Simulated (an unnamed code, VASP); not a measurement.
Given: the input of a run of the unnamed code on ZrC.

File input.yaml:

```yaml
crystal:
  lattice:
    - [0.0, 2.365, 2.365]
    - [2.365, 0.0, 2.365]
    - [2.365, 2.365, 0.0]
  atoms:
    - { symbol: Zr, position: [0.5, 0.5, 0.5] }
    - { symbol: C, position: [0.0, 0.0, 0.0] }
kpoints:
  mp_grid: { grid: [8, 8, 8] }
scf:
  occupations: { method: fermi_dirac, width: 0.05 }
hamiltonian:
  xc: hse06
  pseudopotentials: { kind: all_electron, datasets: crystal }
output:
  forces: true
  stress: true
```

Potentials or basis: all-electron PAW datasets made for the crystal.

The run is started by

```console
$ dft run input.yaml --threads 2 --pin off --max-ram 8192MiB --backend cpu --events-out ev --progress --plain --runs-dir out
```

Q: Set up the same calculation for VASP 6.6.1. Potentials there: VASP PAW PBE potentials, release 64 (Zr_sv, C).

A: As run (the cutoff follows the program's own potentials):

Contents of POSCAR:

```
ZrC
1.0
    0.0000000000      2.3650000000      2.3650000000
    2.3650000000      0.0000000000      2.3650000000
    2.3650000000      2.3650000000      0.0000000000
Zr C
1 1
Direct
    0.5000000000      0.5000000000      0.5000000000
    0.0000000000      0.0000000000      0.0000000000
```

The input INCAR.step1:

```
ALGO = Normal ; EDIFF = 1E-5
ENCUT = 520 ; GGA = PE
GGA_COMPAT = F ; ISIF = 2
ISMEAR = -1 ; KPAR = 4
LASPH = T ; LCHARG = F
LREAL = F ; LWAVE = T
NBANDS = 15 ; NELM = 120
PREC = Accurate ; SIGMA = 0.05
```

Contents of INCAR.step2:

```
ALGO = Normal ; EDIFF = 1E-6
ENCUT = 520 ; GGA = PE
GGA_COMPAT = F ; HFSCREEN = 0.2079
ISIF = 2 ; ISMEAR = -1
ISTART = 1 ; KPAR = 4
LASPH = T ; LCHARG = F
LHFCALC = T ; LREAL = F
LWAVE = F ; NBANDS = 15
NELM = 120 ; PREC = Accurate
PRECFOCK = Normal ; SIGMA = 0.05
```

File KPOINTS:

```
k-points
0
Gamma
  8 8 8
```

Potentials or basis: VASP PAW PBE potentials, release 64 (Zr_sv, C).

Launch:

```sh
$ cat potpaw_PBE.64/Zr_sv/POTCAR potpaw_PBE.64/C/POTCAR > POTCAR
$ cp INCAR.step1 INCAR
$ mpirun -np 4 vasp_std > vasp.out
$ cp INCAR.step2 INCAR
$ mpirun -np 4 vasp_std > vasp.out
```

Both were run:

|  | VASP | unnamed code | unnamed code less VASP |
| --- | --- | --- | --- |
| gap on the k mesh at the Fermi level (eV) | none | none | - |
| pressure (GPa) | -5.5 | -5.7 | -0.17 |

A gap of «none» marks a metal or a gap that the smearing closes. The unnamed code ran all-electron here, and VASP with PAW potentials.

Noted on the unnamed code's run: the k mesh is thin for a metal, which can move the energy by tens of meV per atom.

Time and hardware:

- unnamed code: 125 s of wall time on 2 threads of an Intel Xeon Platinum 8488C (Sapphire Rapids), started by `dft run input.yaml --threads 2 --pin off --max-ram 8192MiB --backend cpu --events-out ev --progress --plain --runs-dir out`.

Each run was timed once on a shared host, so it is rough. A run may also have computed things that aren't shown. The unnamed code was a development build. These times show the scale of the cost.
